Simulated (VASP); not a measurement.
# ThBr3 (Fm-3m) in VASP: a series of runs

Runs on ThBr3. Level: LDA. Tasks: single point.

Program: VASP 6.6.1. These are calculated values, not measurements. Logs are shortened: lines on timing, memory, paths and dates and some standing lists are left out, and cuts for length are marked.

### Step 1. The cell of the first run

The structure is cubic, space group Fm-3m (No. 225). The conventional cell has a = 7.194 Å, b = 7.194 Å, c = 7.194 Å, α = 90.00°, β = 90.00°, γ = 90.00°. Th (site symmetry m-3m) has 14 Br at 3.11 to 3.60 Å within 4.1 Å. Within 4.1 Å of Br (site symmetry m-3m) lie 8 Br at 3.11 Å and 6 Th at 3.60 Å. Br (site symmetry -43m) has 4 Th at 3.11 Å and 10 Br at 3.11 to 3.60 Å within 4.1 Å.

### Step 2. Single point, LDA

The input, INCAR:

```
ALGO = Fast
EDIFF = 1E-6
ENCUT = 520
ISIF = 2
ISMEAR = 0
LASPH = True
LCHARG = True
LELF = True
LREAL = False
LVHAR = True
LWAVE = False
NBANDS = 24
NELM = 100
PREC = Accurate
SIGMA = 0.05
```

The input, KPOINTS:

```
k-points
0
Gamma
  8 8 8
```

The input, POSCAR:

```
ThBr3
1.0
    0.0000000000      3.5967657160      3.5967657160
    3.5967657160      0.0000000000      3.5967657160
    3.5967657160      3.5967657160      0.0000000000
Th Br
1 3
Direct
    0.0000000000      0.0000000000      0.0000000000
    0.5000000000      0.5000000000      0.5000000000
    0.2500000000      0.2500000000      0.2500000000
    0.7500000000      0.7500000000      0.7500000000
```

Potentials or basis: VASP PAW LDA potentials, release 64 (Th, Br).

Started as:

```console
> cat potpaw_LDA.64/Th/POTCAR potpaw_LDA.64/Br/POTCAR > POTCAR
> mpirun -np 1 vasp_std > vasp.out
```

OUTCAR:

```text
EDIFF = 1E-6
   ENCUT = 520
   ISIF = 2
   ISMEAR = 0
   LASPH = True
   LREAL = False
   NELM = 100
   PREC = Accurate

 ion  position               nearest neighbor table
   1  0.000  0.000  0.000-   4 3.11   4 3.11   4 3.11   3 3.11   4 3.11   3 3.11   3 3.11   3 3.11

   2  0.500  0.500  0.500-
   3  0.250  0.250  0.250-   1 3.11   1 3.11   1 3.11   1 3.11
   4  0.750  0.750  0.750-   1 3.11   1 3.11   1 3.11   1 3.11

  LATTYP: Found a face centered cubic cell.
 ALAT       =     7.1935314320

  Lattice vectors:

 A1 = (   0.0000000000,   3.5967657160,   3.5967657160)
 A2 = (   3.5967657160,   0.0000000000,   3.5967657160)
 A3 = (   3.5967657160,   3.5967657160,   0.0000000000)

Analysis of symmetry for initial positions (statically):
=====================================================================
 Subroutine PRICEL returns:
 Original cell was already a primitive cell.

 Routine SETGRP: Setting up the symmetry group for a
 face centered cubic supercell.

 Subroutine GETGRP returns: Found 48 space group operations
 (whereof 48 operations were pure point group operations)
 out of a pool of 48 trial point group operations.

The static configuration has the point symmetry O_h .

Analysis of symmetry for dynamics (positions and initial velocities):
=====================================================================
 Subroutine PRICEL returns:
 Original cell was already a primitive cell.

 Routine SETGRP: Setting up the symmetry group for a
 face centered cubic supercell.

 Subroutine GETGRP returns: Found 48 space group operations
 (whereof 48 operations were pure point group operations)
 out of a pool of 48 trial point group operations.

The dynamic configuration has the point symmetry O_h .

 Subroutine INISYM returns: Found 48 space group operations
 (whereof 48 operations are pure point group operations),
 and found     1 'primitive' translations

----------------------------------------------------------------------------------------

                                     Primitive cell

  volume of cell :      93.0607

  direct lattice vectors                    reciprocal lattice vectors
     0.000000000  3.596765716  3.596765716    -0.139013781  0.139013781  0.139013781
     3.596765716  0.000000000  3.596765716     0.139013781 -0.139013781  0.139013781
     3.596765716  3.596765716  0.000000000     0.139013781  0.139013781 -0.139013781

  length of vectors
     5.086594856  5.086594856  5.086594856     0.240778931  0.240778931  0.240778931

  position of ions in fractional coordinates (direct lattice)
     0.000000000  0.000000000  0.000000000
     0.500000000  0.500000000  0.500000000
     0.250000000  0.250000000  0.250000000
     0.750000000  0.750000000  0.750000000

  ion indices of the primitive-cell ions
   primitive index   ion index
                 1           1
                 2           2
                 3           3
                 4           4

----------------------------------------------------------------------------------------

 KPOINTS: k-points

Automatic generation of k-mesh.
 Grid dimensions read from file:
 generate k-points for:    8    8    8

 Generating k-lattice:

  Cartesian coordinates                     Fractional coordinates (reciprocal lattice)
    -0.017376723  0.017376723  0.017376723     0.125000000  0.000000000  0.000000000
     0.017376723 -0.017376723  0.017376723     0.000000000  0.125000000  0.000000000
     0.017376723  0.017376723 -0.017376723     0.000000000  0.000000000  0.125000000

  Length of vectors
     0.030097366  0.030097366  0.030097366

  Shift w.r.t. Gamma in fractional coordinates (k-lattice)
     0.000000000  0.000000000  0.000000000

 Subroutine IBZKPT returns following result:
 ===========================================

 Found     29 irreducible k-points:

 Following reciprocal coordinates:
            Coordinates               Weight
  0.000000  0.000000  0.000000      1.000000
  0.125000  0.000000  0.000000      8.000000
  0.250000  0.000000  0.000000      8.000000
  0.375000  0.000000  0.000000      8.000000
  0.500000  0.000000  0.000000      4.000000
  0.125000  0.125000  0.000000      6.000000
[... 16 lines left out ...]
  0.500000  0.250000  0.125000     48.000000
 -0.375000  0.250000  0.125000     24.000000
 [... further k-points ...]
   k-points           NKPTS =     29   k-points in BZ     NKDIM =     29   number of bands    NBANDS=     24
   number of dos      NEDOS =    301   number of ions     NIONS =      4
   total plane-waves  NPLWV =  64000
   dimension x,y,z NGX =    40 NGY =   40 NGZ =   40
   dimension x,y,z NGXF=    80 NGYF=   80 NGZF=   80
   ions per type =               1   3
   NGX,Y,Z   is equivalent  to a cutoff of  13.07, 13.07, 13.07 a.u.
   NGXF,Y,Z  is equivalent  to a cutoff of  26.15, 26.15, 26.15 a.u.
 SYSTEM =  unknown system
   PREC   = accura    normal or accurate (medium, high low for compatibility)
   ISTART =      0    job   : 0-new  1-cont  2-samecut
   ICHARG =      2    charge: 1-file 2-atom 10-const
   ISPIN  =      1    spin polarized calculation?
   LNONCOLLINEAR =      F non collinear calculations
   LSORBIT =      F    spin-orbit coupling
   LASPH  =      T    aspherical Exc in radial PAW
   ENCUT  =  520.0 eV  38.22 Ry    6.18 a.u.   9.46  9.46  9.46*2*pi/ulx,y,z
   NELM   =    100;   NELMIN=  2; NELMDL= -5     # of ELM steps
   EDIFF  = 0.1E-05   stopping-criterion for ELM
   LREAL  =      F    real-space projection
   EDIFFG = 0.1E-04   stopping-criterion for IOM
   NSW    =      0    number of steps for IOM
   IBRION =     -1    ionic relax: 0-MD 1-quasi-New 2-CG
   NFREE  =      0    steps in history (QN), initial steepest desc. (CG)
   ISIF   =      2    stress and relaxation
   ISYM   =      2    0-nonsym 1-usesym 2-fastsym
   POTIM  = 0.5000    time-step for ionic-motion
   TEBEG  =    0.0;   TEEND  =   0.0 temperature during run
   PSTRESS=    0.0 pullay stress
   NELECT =      33.0000    total number of electrons
   NUPDOWN=      -1.0000    fix difference up-down
   EMIN   =  10.00;   EMAX   =-10.00  energy-range for DOS
   EFERMI =   0.00;   METHOD = LEGACY
   ISMEAR =     0;   SIGMA  =   0.05  broadening in eV -4-tet -1-fermi 0-gaus
   EFERMI_NEDOS =   21; number of points for ismear=-14 and -15
   IALGO  =     68    algorithm
   IMIX   =      4    mixing-type and parameters
     AMIX     =   0.40;   BMIX     =  1.00
     AMIX_MAG =   1.60;   BMIX_MAG =  1.00
  volume/ion in A,a.u.               =      23.27       157.00
  Fermi-wavevector in a.u.,A,eV,Ry     =   1.158752  2.189725 18.268641  1.342707
  Thomas-Fermi vector in A             =   2.295352
   LORBIT       =      0    0 simple, 1 ext, 2 COOP (PROOUT), +10 PAW based schemes
   GGA     = CA    functional components
   LHFCALC =     F    Hartree Fock is set to
   AEXX    =    0.0000 exact exchange contribution
   IVDW    =     0    specifies the selected vdW correction
   LEPSILON=     F    determine dielectric tensor
   LRPA    =     F    only Hartree local field effects (RPA)
 non-spin polarized calculation
 RMM-DIIS sequential band-by-band and
 Gauss-broadening in eV      SIGMA  =   0.05
  energy-cutoff  :      520.00
  volume of cell :       93.06
 maximum number of plane-waves:      2541
 NGX is ok and might be reduce to    40
   NGX = 19   NGY = 19   NGZ = 19

 number of electron      33.0000003 magnetization

 Free energy of the ion-electron system (eV)
  ---------------------------------------------------
  ext. energy  EPLUGINS =         0.00000000
  ---------------------------------------------------
  free energy    TOTEN  =       -19.55861778 eV

  energy without entropy =      -19.55628855  energy(sigma->0) =      -19.55745316

 E-fermi :   8.0259     XC(G=0): -10.8431

 val. band max:        7.9837031797   @ k =   0.5000   0.3750   0.0000
 cond. band min:       8.0568484751   @ k =   0.2500   0.1250   0.0000
 fundamental gap:      0.0731452954
 Fermi energy:         8.0258708869

 k-point     1 :       0.0000    0.0000    0.0000
  band No.  band energies     occupation
      1     -33.1816      2.00000
      2     -11.2050      2.00000
      3     -11.2050      2.00000
      4     -11.2050      2.00000
      5     -10.5833      2.00000
      6      -9.0305      2.00000
[... 16 lines left out ...]
     23       9.0471      0.00000
     24       9.6068      0.00000

 k-point     2 :       0.1250    0.0000    0.0000
  band No.  band energies     occupation
      1     -33.1811      2.00000
      2     -11.4091      2.00000
      3     -11.2091      2.00000
      4     -11.2091      2.00000
      5     -10.3009      2.00000
      6      -9.0712      2.00000
[... 16 lines left out ...]
     23       9.0108      0.00000
     24      10.1528      0.00000

 k-point     3 :       0.2500    0.0000    0.0000
  band No.  band energies     occupation
      1     -33.1800      2.00000
      2     -11.6709      2.00000
      3     -11.2188      2.00000
      4     -11.2188      2.00000
      5      -9.8733      2.00000
      6      -9.1190      2.00000
[... 16 lines left out ...]
     23       8.8811      0.00000
     24       9.1558      0.00000

 k-point     4 :       0.3750    0.0000    0.0000
  band No.  band energies     occupation
      1     -33.1790      2.00000
      2     -11.8363      2.00000
      3     -11.2285      2.00000
      4     -11.2285      2.00000
      5      -9.6452      2.00000
      6      -9.0258      2.00000
[... 16 lines left out ...]
     23       8.8308      0.00000
     24       9.4890      0.00000

 k-point     5 :       0.5000    0.0000    0.0000
  band No.  band energies     occupation
      1     -33.1785      2.00000
      2     -11.8914      2.00000
      3     -11.2325      2.00000
      4     -11.2325      2.00000
      5      -9.6093      2.00000
      6      -8.9316      2.00000
[... 16 lines left out ...]
     23       9.7479      0.00000
     24       9.7713      0.00000

 k-point     6 :       0.1250    0.1250    0.0000
  band No.  band energies     occupation
      1     -33.1810      2.00000
      2     -11.4473      2.00000
      3     -11.2161      2.00000
      4     -11.2161      2.00000
      5     -10.2215      2.00000
      6      -9.0898      2.00000
[... 16 lines left out ...]
     23       9.0129      0.00000
     24      10.3111      0.00000
[... 379 lines left out ...]
 k-point    21 :       0.5000    0.5000    0.0000
  band No.  band energies     occupation
      1     -33.1775      2.00000
      2     -11.9158      2.00000
      3     -11.2804      2.00000
      4     -11.2804      2.00000
      5      -9.4050      2.00000
      6      -8.7314      2.00000
[... 16 lines left out ...]
     23       8.7412      0.00000
     24       9.7685      0.00000

 k-point    22 :       0.3750    0.2500    0.1250
  band No.  band energies     occupation
      1     -33.1792      2.00000
      2     -11.7368      2.00000
      3     -11.3093      2.00000
      4     -11.2346      2.00000
      5      -9.5379      2.00000
      6      -9.1886      2.00000
[... 16 lines left out ...]
     23       8.8829      0.00000
     24       8.9370      0.00000

 k-point    23 :       0.5000    0.2500    0.1250
  band No.  band energies     occupation
      1     -33.1784      2.00000
      2     -11.7811      2.00000
      3     -11.4112      2.00000
      4     -11.2483      2.00000
      5      -9.3210      2.00000
      6      -9.0877      2.00000
[... 16 lines left out ...]
     23       8.8400      0.00000
     24       9.4621      0.00000

 k-point    24 :      -0.3750    0.2500    0.1250
  band No.  band energies     occupation
      1     -33.1780      2.00000
      2     -11.7847      2.00000
      3     -11.4635      2.00000
      4     -11.2549      2.00000
      5      -9.2916      2.00000
      6      -8.9714      2.00000
[... 16 lines left out ...]
     23       9.2836      0.00000
     24       9.3581      0.00000

 [... further k-points ...]
[... 5 lines left out ...]
  --------------------------------------------------------------------------------------
  -------------------------------------------------------------------------------------
  Total        0.0953663      0.0953663      0.0953663      0.0000000      0.0000000     -0.0000000
  in kB        1.6418715      1.6418715      1.6418715      0.0000000      0.0000000     -0.0000000
  external PRESSURE =       1.6418715 kB  Pullay stress =       0.0000000 kB

 VOLUME and BASIS-vectors are now :
 -----------------------------------------------------------------------------
  energy-cutoff  :      520.00
  volume of cell :       93.06
      direct lattice vectors                 reciprocal lattice vectors
     0.000000000  3.596765716  3.596765716    -0.139013781  0.139013781  0.139013781
     3.596765716  0.000000000  3.596765716     0.139013781 -0.139013781  0.139013781
     3.596765716  3.596765716  0.000000000     0.139013781  0.139013781 -0.139013781

 POSITION                                       TOTAL-FORCE (eV/Angst)
 -----------------------------------------------------------------------------------
      0.00000      0.00000      0.00000        -0.000000      0.000000     -0.000000
      3.59677      3.59677      3.59677        -0.000000      0.000000     -0.000000
      1.79838      1.79838      1.79838        -0.000000     -0.000000      0.000000
      5.39515      5.39515      5.39515         0.000000     -0.000000      0.000000
 -----------------------------------------------------------------------------------
    total drift:                               -0.000000      0.000000      0.000000

  FREE ENERGIE OF THE ION-ELECTRON SYSTEM (eV)
  ---------------------------------------------------
  free  energy   TOTEN  =       -19.5586177778 eV

  energy  without entropy=      -19.5562885480  energy(sigma->0) =      -19.55745316
```

Wall time 3 min (1 thread of Intel Xeon Platinum 8488C (Sapphire Rapids), shared host); peak memory 0.24 GiB.

Results:

```yaml
Free_energy: -19.5586 eV
Pressure: 0.2 GPa
Band_gap_on_the_k_mesh: zero (an odd number of electrons rules out a gap without spin polarisation)
```

Caveat: spin-orbit coupling is left out, which moves the levels of the heavy elements; an odd number of electrons without spin polarisation forces a metal; a magnetic or distorted state may lie lower.

### Step 3. Single point, LDA

This run uses another cell than the first one, of 22.31 Å³/atom.

The input, INCAR:

```
PREC = Accurate ; ENCUT = 520
EDIFF = 1E-7 ; ISMEAR = 0
SIGMA = 0.05 ; LREAL = F
LASPH = T ; NELM = 100
ALGO = Normal ; ISIF = 2
LWAVE = F ; LCHARG = F
GGA = CA ; NBANDS = 24
```

The input, KPOINTS:

```
Automatic mesh
0
Gamma
  8 8 8
```

The input, POSCAR:

```
ThBr3
1.0
    0.0000000000      3.5468209986      3.5468209986
    3.5468209986      0.0000000000      3.5468209986
    3.5468209986      3.5468209986      0.0000000000
Th Br
1 3
Direct
    0.0000000000      0.0000000000      0.0000000000
    0.5000000000      0.5000000000      0.5000000000
    0.2500000000      0.2500000000      0.2500000000
    0.7500000000      0.7500000000      0.7500000000
```

Potentials or basis: VASP PAW LDA potentials, release 64 (Th, Br).

Started as:

```console
> cat potpaw_LDA.64/Th/POTCAR potpaw_LDA.64/Br/POTCAR > POTCAR
> mpirun -np 1 vasp_std > vasp.out
```

Wall time 72 s (1 thread of Intel Xeon Platinum 8488C (Sapphire Rapids), shared host); peak memory 0.24 GiB.

Results (log left out):

```
Free energy            : -19.5138 eV
Pressure               : 3.7 GPa
Band gap on the k mesh : zero (an odd number of electrons rules out a gap without spin polarisation)
```

Levels at points of the mesh, in eV from the Fermi level:
```tsv
k point	band 13	band 14	band 15	band 16	band 17	band 18	band 19	band 20	band 21	band 22
(0.00, 0.00, 0.00)	-6.38	-3.11	-3.11	-3.11	-1.24	-1.24	0.68	0.68	0.68	0.90
(0.50, 0.00, 0.00)	-5.37	-3.85	-3.85	-3.01	0.38	0.38	0.45	0.70	0.87	0.87
(0.50, 0.50, 0.00)	-4.59	-4.59	-2.95	-2.95	-0.15	-0.05	0.25	0.61	0.70	0.70
```

Caveat: the cell stands under pressure; spin-orbit coupling is left out, which moves the levels of the heavy elements; an odd number of electrons without spin polarisation forces a metal; a magnetic or distorted state may lie lower.

The gap in the log of VASP goes by the Fermi energy; the results here count the filled bands.